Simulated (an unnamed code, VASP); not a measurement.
**Bi in VASP and in the unnamed code**

```
Bi
1.0
     1.51037   -0.87201    4.85283
     0.00000    1.74402    4.85283
    -1.51037   -0.87201    4.85283
Bi
2
Cartesian
  0.0000 0.0000 3.6396
  0.0000 0.0000 -3.6396
```

Change from the starting cell: volume scaled by 0.52, PAW files.

Alike in both runs: task single point; functional PBE; k mesh 11 × 11 × 11; occupations fermi-dirac, width 0.05 eV; no spin polarisation.

|  | VASP | unnamed code |
| --- | --- | --- |
| version | VASP 6.6.1 | unnamed code |
| potentials or method | VASP PAW PBE potentials, release 64 (Bi_d) | PAW with the unnamed code's default frozen-core files, scalar-relativistic |
| plane-wave cutoff (eV) | 520 | 420 |
| valence electrons in the cell | 30 | 30 |

The unnamed code gave:

```
pressure (GPa)                                                : 84.2
traceless stress, the component that is largest in VASP (GPa) : -0.20
```

**Question.** Which values does VASP return?

**Answer.** Pressure (GPa): 84.1; traceless stress, the component that is largest in VASP (GPa): -0.19.

Both programs put the cell under a high pressure, so it lies far from rest at this level.

Spin-orbit coupling is off throughout. Noted on VASP's run: the cell as given lies far from equilibrium.

How long it took:

|  | VASP | unnamed code |
| --- | --- | --- |
| wall time | not given | 7.6 s |
| run on | 1 core | 1 thread |
| processor | AMD EPYC 7R13 | Arm Neoverse V2 |
| launch command | `mpirun -np 1 vasp_std > vasp.out` | `dft run input.yaml --threads 1 --pin off --max-ram 2048MiB --backend cpu --events-out ev --progress --plain --runs-dir out` |

Each time is that of a single run on a shared host, so it is rough. A run may also have computed things that aren't shown. The unnamed code was a development build. These times show the scale of the cost.
